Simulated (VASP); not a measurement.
# Sb (P6_3/mmc) in VASP: a series of runs, part 2 of 2

VASP 6.6.1. The steps go on from the part before.

## (3) Elastic constants, PBE

INCAR reads:

```
  PREC = Accurate
  ENCUT = 600
  EDIFF = 1E-8
  ISMEAR = -1
  SIGMA = 0.05
  LREAL = False
  LASPH = True
  NELM = 60
  ALGO = Normal
  ISIF = 3
  LWAVE = False
  LCHARG = False
  GGA = PE
  NBANDS = 12
  IBRION = 6
  NFREE = 2
  POTIM = 0.015
  NSW = 1
```

KPOINTS reads:

```
Automatic mesh
0
Gamma
  7 7 4
```

POSCAR reads:

```
Sb
1.0
    3.3545324186      0.0000000000      0.0000000000
   -1.6772662093      2.9051102923      0.0000000000
    0.0000000000      0.0000000000      5.4701606500
Sb
2
Direct
    0.6666666667      0.3333333333      0.7500000000
    0.3333333333      0.6666666667      0.2500000000
```

Potentials or basis: VASP PAW PBE potentials, release 64 (Sb).

Started as:

```console
$ cat potpaw_PBE.64/Sb/POTCAR > POTCAR
$ mpirun -np 1 vasp_std > vasp.out
```

OUTCAR:

```text
PREC = Accurate
   ENCUT = 600
   EDIFF = 1E-8
   ISMEAR = -1
   LREAL = False
   LASPH = True
   NELM = 60
   ISIF = 3
   GGA = PE
   IBRION = 6
   NFREE = 2
   POTIM = 0.015
   NSW = 1

 ion  position               nearest neighbor table
   1  0.667  0.333  0.750-   2 3.35   2 3.35   2 3.35   2 3.35   2 3.35   2 3.35
   2  0.333  0.667  0.250-   1 3.35   1 3.35   1 3.35   1 3.35   1 3.35   1 3.35

  LATTYP: Found a hexagonal cell.
 ALAT       =     3.3545324186
 C/A-ratio  =     1.6306775334

  Lattice vectors:

 A1 = (   3.3545324186,   0.0000000000,   0.0000000000)
 A2 = (  -1.6772662093,   2.9051102923,   0.0000000000)
 A3 = (   0.0000000000,   0.0000000000,   5.4701606500)
[... 785 lines left out ...]
  --------------------------------------------------------------------------------
  x     0.00000     0.00000     0.00000     0.87168     0.00000     0.00000
  y     0.87168    -0.87168     0.00000     0.00000     0.00000     0.00000
  z     0.00000    -0.00000     0.00000     0.00000     0.00000    -0.00000

 INTERNAL STRAIN TENSOR FOR ION    2 for displacements in x,y,z  (eV/Angst):
          X           Y           Z          XY          YZ          ZX
  --------------------------------------------------------------------------------
  x     0.00000     0.00000     0.00000    -0.87168     0.00000     0.00000
  y    -0.87168     0.87168     0.00000    -0.00000     0.00000     0.00000
  z    -0.00000     0.00000     0.00000     0.00000     0.00000     0.00000

 Eigenvectors and eigenvalues of the dynamical matrix
 ----------------------------------------------------

   1 f  =    2.451985 THz    15.406274 2PiTHz   81.789405 cm-1    10.140589 meV
             X         Y         Z           dx          dy          dz
      1.677266  0.968370  4.102620     0.000000    0.000000   -0.707107
     -0.000000  1.936740  1.367540     0.000000    0.000000    0.707107
[... 21 lines left out ...]
   6 f/i=    2.471365 THz    15.528045 2PiTHz   82.435868 cm-1    10.220740 meV
             X         Y         Z           dx          dy          dz
      1.677266  0.968370  4.102620     0.707107    0.000000    0.000000
     -0.000000  1.936740  1.367540    -0.707107   -0.000000    0.000000

--------------------------------------------------------------------------------------------------------

 ELASTIC MODULI CONTR FROM IONIC RELAXATION (kBar)
 Direction    XX          YY          ZZ          XY          YZ          ZX
 --------------------------------------------------------------------------------
 XX          -0.0000      0.0000      0.0000      0.0000      0.0000      0.0000
 YY           0.0000     -0.0000      0.0000     -0.0000      0.0000     -0.0000
 ZZ           0.0000      0.0000      0.0000      0.0000      0.0000      0.0000
 XY           0.0000     -0.0000      0.0000     -0.0000      0.0000     -0.0000
 YZ           0.0000      0.0000      0.0000      0.0000      0.0000      0.0000
 ZX           0.0000     -0.0000      0.0000     -0.0000      0.0000     -0.0000
 --------------------------------------------------------------------------------

 TOTAL ELASTIC MODULI (kBar)
 Direction    XX          YY          ZZ          XY          YZ          ZX
 --------------------------------------------------------------------------------
 XX        1164.8969    410.8382    383.1767     -0.0000     -0.0000      0.0000
 YY         410.8382   1164.8969    383.1767     -0.0000      0.0000     -0.0000
 ZZ         383.1767    383.1767   1211.3605      0.0000      0.0000      0.0000
 XY           0.0000     -0.0000      0.0000    377.0294      0.0000     -0.0000
 YZ          -0.0000      0.0000      0.0000     -0.0000    222.3203      0.0000
 ZX           0.0000     -0.0000      0.0000      0.0000      0.0000    222.3203
 --------------------------------------------------------------------------------
```

OSZICAR:

```text
N       E                     dE             d eps       ncg     rms          rms(c)
DAV:   1     0.366994124415E+02    0.36699E+02   -0.40246E+03   576   0.755E+02
DAV:   2    -0.598183968355E+01   -0.42681E+02   -0.41397E+02   780   0.114E+02
DAV:   3    -0.771507693448E+01   -0.17332E+01   -0.17157E+01   748   0.253E+01
[... 183 lines left out ...]
DAV:   2    -0.771878495306E+01   -0.47556E-03   -0.48963E-03   756   0.505E-01    0.213E-02
DAV:   3    -0.771878821480E+01   -0.32617E-05   -0.52689E-05   792   0.532E-02    0.104E-02
DAV:   4    -0.771878924422E+01   -0.10294E-05   -0.36880E-06   776   0.117E-02    0.292E-03
DAV:   5    -0.771878922427E+01    0.19946E-07   -0.31115E-07   732   0.332E-03    0.352E-04
DAV:   6    -0.771878922482E+01   -0.54450E-09   -0.30739E-08   744   0.103E-03
  17 F= -.77187892E+01 E0= -.77123503E+01  d E =-.128779E-01
```

It took 12 min on 1 thread of Intel Xeon 8259CL, shared host; peak memory 0.26 GiB.

Results:

| Item | Value |
| --- | --- |
| Voigt bulk modulus | 67 GPa |
| Highest phonon frequency at Γ | 82 cm⁻¹ |
| Most unstable mode | 82i cm⁻¹ |

Phonon frequencies in cm⁻¹ (negative: imaginary):
```tsv
q point	frequencies
(0.000, 0.000, 0.000)	-82 -82 0 0 0 82
```

Elastic tensor in Voigt notation (GPa, in the Cartesian axes of the cell as first typed):
```
119  43  40   0   0   0
 43 119  40   0   0   0
 40  40 122   0   0   0
  0   0   0  22   0   0
  0   0   0   0  22   0
  0   0   0   0   0  38
```

Clamped-ion elastic tensor (GPa):
```
119  43  40   0   0   0
 43 119  40   0   0   0
 40  40 122   0   0   0
  0   0   0  22   0   0
  0   0   0   0  22   0
  0   0   0   0   0  38
```

On the elastic constants: the pressures along x, y and z are 2.1, 2.1 and 0.89 GPa, from OUTCAR's first "in kB" line. With IBRION = 6, VASP's tables follow a convention in which the nine constants of the upper-left block (C11, C12, …, C33) lack the cell's pressure, while stability, moduli and sound speeds follow from the slopes of stress against strain, which include it. So each of those nine had the mean of the pressures along its two axes added, and the others, such as C44, are unchanged. For a stress that isn't hydrostatic this is approximate, and the constants may still be off by about 1.2 GPa. That makes C11 119 GPa in place of 116, and the Voigt bulk modulus 67 GPa in place of 66. The table in the OUTCAR excerpt is as VASP printed it.

Caveat: the cell is under stress, which shifts elastic constants; some modes are imaginary; spin-orbit coupling is left out, which moves the levels of the heavy elements.

## (4) Vibrations by perturbation theory, PBEsol

INCAR reads:

```
SYSTEM = Sb
PREC     = Accurate       ! precision mode
ENCUT    = 500            ! plane-wave cutoff, eV
EDIFF    = 1E-8           ! SCF threshold, eV
ISMEAR   = -1             ! smearing method
SIGMA    = 0.05           ! smearing width, eV
LREAL    = .False.        ! projectors in reciprocal space
LASPH    = .True.         ! aspherical terms in the spheres
NELM     = 120            ! most SCF steps
ALGO     = Normal         ! electronic algorithm
ISIF     = 2              ! what is computed and relaxed
LWAVE    = .False.        ! write WAVECAR
LCHARG   = .False.        ! write CHGCAR
GGA      = PS             ! functional
IBRION   = 8              ! ionic algorithm
NSW      = 1              ! ionic steps
GGA_COMPAT= .False.
```

KPOINTS reads:

```
Automatic mesh
0
Gamma
  7 7 4
  0 0 0
```

POSCAR is that of step 3.

Potentials or basis: VASP PAW PBE potentials, release 64 (Sb).

Started as:

```console
$ cat potpaw_PBE.64/Sb/POTCAR > POTCAR
$ mpirun -np 1 vasp_std > vasp.out
```

OUTCAR:

```text
SYSTEM = Sb
   PREC = Accurate
   ENCUT = 500
   EDIFF = 1E-8
   ISMEAR = -1
   LREAL = .False.
   LASPH = .True.
   NELM = 120
   ISIF = 2
   GGA = PS
   IBRION = 8
   NSW = 1

 ion  position               nearest neighbor table
   1  0.667  0.333  0.750-   2 3.35   2 3.35   2 3.35   2 3.35   2 3.35   2 3.35
   2  0.333  0.667  0.250-   1 3.35   1 3.35   1 3.35   1 3.35   1 3.35   1 3.35

  LATTYP: Found a hexagonal cell.
 ALAT       =     3.3545324186
 C/A-ratio  =     1.6306775334

[... 552 lines left out ...]

 Eigenvectors and eigenvalues of the dynamical matrix
 ----------------------------------------------------

   1 f  =    2.404197 THz    15.106017 2PiTHz   80.195391 cm-1     9.942957 meV
             X         Y         Z           dx          dy          dz
      1.677266  0.968370  4.102620    -0.000000    0.000000   -0.707107
     -0.000000  1.936740  1.367540     0.000000    0.000000    0.707107
[... 11 lines left out ...]
   4 f  =    0.000000 THz     0.000000 2PiTHz    0.000000 cm-1     0.000000 meV
             X         Y         Z           dx          dy          dz
      1.677266  0.968370  4.102620     0.000000    0.000000    0.707107
     -0.000000  1.936740  1.367540    -0.000000    0.000000    0.707107

   5 f/i=    2.533881 THz    15.920841 2PiTHz   84.521158 cm-1    10.479283 meV
             X         Y         Z           dx          dy          dz
      1.677266  0.968370  4.102620    -0.000000    0.707107    0.000000
     -0.000000  1.936740  1.367540    -0.000000   -0.707107    0.000000

   6 f/i=    2.533881 THz    15.920841 2PiTHz   84.521158 cm-1    10.479283 meV
             X         Y         Z           dx          dy          dz
      1.677266  0.968370  4.102620     0.707107    0.000000   -0.000000
     -0.000000  1.936740  1.367540    -0.707107   -0.000000    0.000000

--------------------------------------------------------------------------------------------------------

 ELASTIC MODULI CONTR FROM IONIC RELAXATION (kBar)
 Direction    XX          YY          ZZ          XY          YZ          ZX
 --------------------------------------------------------------------------------
 XX          -0.0000     -0.0000     -0.0000     -0.0000      0.0000     -0.0000
 YY          -0.0000     -0.0000     -0.0000     -0.0000      0.0000     -0.0000
 ZZ          -0.0000     -0.0000     -0.0000     -0.0000      0.0000     -0.0000
 XY          -0.0000     -0.0000     -0.0000     -0.0000      0.0000     -0.0000
 YZ           0.0000      0.0000      0.0000      0.0000      0.0000      0.0000
 ZX          -0.0000     -0.0000     -0.0000     -0.0000      0.0000     -0.0000
 --------------------------------------------------------------------------------
```

stdout:

```text
POSCAR found type information on POSCAR Sb
 POSCAR found :  1 types and       2 ions
 scaLAPACK will be used
 -----------------------------------------------------------------------------
|                                                                             |
|                                                                             |
|     You enforced a specific xc type in the INCAR file but a different       |
|     I HOPE YOU KNOW WHAT YOU ARE DOING!                                     |
|                                                                             |
 -----------------------------------------------------------------------------

 LDA part: xc-table for (Slater+PW92), standard interpolation
 POSCAR, INCAR and KPOINTS ok, starting setup
 FFT: planning ... GRIDC
 FFT: planning ... GRID_SOFT
 FFT: planning ... GRID
 WAVECAR not read
 entering main loop
 Linear response reoptimize wavefunctions to high precision
 Linear response DOF=           2
 Linear response progress:
 first order change of Fermi-energy  -0.98488E-05
 force on displaced ion       1 direction 1 :   1.599  -0.000   0.000
 Linear response progress:
 first order change of Fermi-energy   0.26098E-04
 force on displaced ion       1 direction 3 :  -0.000   0.000  -1.440
 Linear response finished
```

Run time: 46 s. Hardware: 1 thread of Intel Xeon Platinum 8488C (Sapphire Rapids), shared host; peak memory 0.21 GiB.

Results:

```yaml
Highest_phonon_frequency_at_Γ: 80 cm⁻¹
Most_unstable_mode: 85i cm⁻¹
```

Phonon frequencies in cm⁻¹ (negative: imaginary):
```
              q point       frequencies
(0.000, 0.000, 0.000)  -85 -85 0 0 0 80
```

Caveat: the cell wasn't relaxed at this level first, which shifts response properties; some modes are imaginary; the PAW data sets were made with another functional, which shifts forces and pressure a little; spin-orbit coupling is left out, which moves the levels of the heavy elements.

## (5) Elastic constants, PBEsol

INCAR reads:

```
  PREC = Accurate
  ENCUT = 500
  EDIFF = 1E-8
  ISMEAR = -1
  SIGMA = 0.05
  LREAL = F
  LASPH = T
  NELM = 120
  ALGO = Normal
  ISIF = 3
  LWAVE = F
  LCHARG = T
  GGA = PS
  IBRION = 6
  NFREE = 2
  POTIM = 0.015
  NSW = 1
  GGA_COMPAT = F
```

KPOINTS reads:

```
regular mesh
0
Gamma
  7 7 4
```

POSCAR is that of step 4.

Started as:

```console
$ cat potpaw_PBE.64/Sb/POTCAR > POTCAR
$ mpirun -np 1 vasp_std > vasp.out
```

Run time: 2.2 min. Hardware: 1 thread of Intel Xeon Platinum 8488C (Sapphire Rapids), shared host; peak memory 0.2 GiB.

The run converged. Its results:

* Voigt bulk modulus: 62 GPa
* Highest phonon frequency at Γ: 75 cm⁻¹
* Most unstable mode: 83i cm⁻¹

Phonon frequencies in cm⁻¹ (negative: imaginary):
```tsv
q point	frequencies
(0.000, 0.000, 0.000)	-83 -83 0 0 0 75
```

Elastic tensor in Voigt notation (GPa, in the Cartesian axes of the cell as first typed):
```
112  39  36   0   0   0
 39 112  36   0   0   0
 36  36 115   0   0   0
  0   0   0  22   0   0
  0   0   0   0  22   0
  0   0   0   0   0  36
```

Clamped-ion elastic tensor (GPa):
```
112  39  36   0   0   0
 39 112  36   0   0   0
 36  36 115   0   0   0
  0   0   0  22   0   0
  0   0   0   0  22   0
  0   0   0   0   0  36
```

On the elastic constants: here the pressures along x, y and z are −0.89, −0.89 and −2.1 GPa, so each of the nine constants of the upper-left block (C11, C12, …, C33) had the mean of the pressures along its two axes added. For a stress that isn't hydrostatic this is approximate, and the constants may still be off by about 1.2 GPa. That makes C11 112 GPa in place of 113, and the Voigt bulk modulus 62 GPa in place of 64.

Caveat: the cell is under stress, which shifts elastic constants; some modes are imaginary; the PAW data sets were made with another functional, which shifts forces and pressure a little; spin-orbit coupling is left out, which moves the levels of the heavy elements.
